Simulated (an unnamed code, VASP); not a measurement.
# ZrS: VASP beside the unnamed code

```
Zr S
1.0
     0.00000    2.63046    2.63046
     2.63046    0.00000    2.63046
     2.63046    2.63046    0.00000
Zr S
1 1
Direct
  0.00000 0.00000 0.00000
  0.50000 0.50000 0.50000
```

Alike in both runs: functional r2SCAN; k mesh 11 × 11 × 11; occupations fermi-dirac, width 0.1 eV; no spin polarisation.

The unnamed code relaxed the structure, and its values are those at the end. VASP's run is a single point on that final structure, the one shown.

|  | VASP | unnamed code |
| --- | --- | --- |
| version | VASP 6.6.1 | unnamed code |
| potentials or method | VASP PAW PBE potentials, release 64 (Zr_sv, S), cutoff 520 eV | PAW plane waves |
| valence electrons in the cell | 18 | 18 |

```tsv
	VASP	unnamed code	unnamed code less VASP
pressure (GPa)	-2.6	-2.6	+0.04
```

VASP's potentials were made for PBE, not for r2SCAN. The unnamed code's warnings: stress scf threshold loose.

Run times:

- unnamed code: 6.3 s of wall time on 2 threads of an Arm Neoverse V1, started by `dft run input.yaml --threads 2 --pin off --max-ram 5632MiB --backend cpu --events-out ev --progress --plain --runs-dir out`.

Each run was timed once on a shared host, so it is rough. The unnamed code's time covers its whole relaxation. The unnamed code was a development build. These times show the scale of the cost.
